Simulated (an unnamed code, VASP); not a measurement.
# InAs: VASP beside the unnamed code

```
In As
1.0
     0.03150    3.05554    3.05554
     3.05554    0.03150    3.05554
     3.05554    3.05554    0.03150
In As
1 1
Direct
  0.00084 0.00084 0.00084
  0.24916 0.24916 0.24916
```

Change from the starting cell: epitaxial_111 strain -1.0%.

Alike in both runs: task single point; functional r2SCAN; k mesh 8 × 8 × 8; occupations fermi-dirac, width 0.02 eV; no spin polarisation.

|  | VASP | unnamed code |
| --- | --- | --- |
| version | VASP 6.6.1 | unnamed code |
| potentials or method | VASP PAW PBE potentials, release 64 (In_d, As_d) | plane waves, PAW |
| plane-wave cutoff (eV) | 560 | 500 |
| valence electrons in the cell | 28 | 28 |

```tsv
	VASP	unnamed code	unnamed code less VASP
pressure (GPa)	0.9	0.9	0.00
traceless stress, the component that is largest in VASP (GPa)	-0.41	-0.41	+0.002
```

VASP's potentials were made for PBE, not for r2SCAN.

Run times:

- unnamed code: 5.8 s of wall time on 2 threads of an AMD EPYC 7R13 (Zen 3), started by `dft run input.yaml --threads 2 --pin off --max-ram 20275MiB --backend cpu --events-out ev --progress --plain --runs-dir out`.

Each time is that of a single run on a host shared with other jobs, which can slow it. A time includes anything else that the run computed. The unnamed code was a development build.
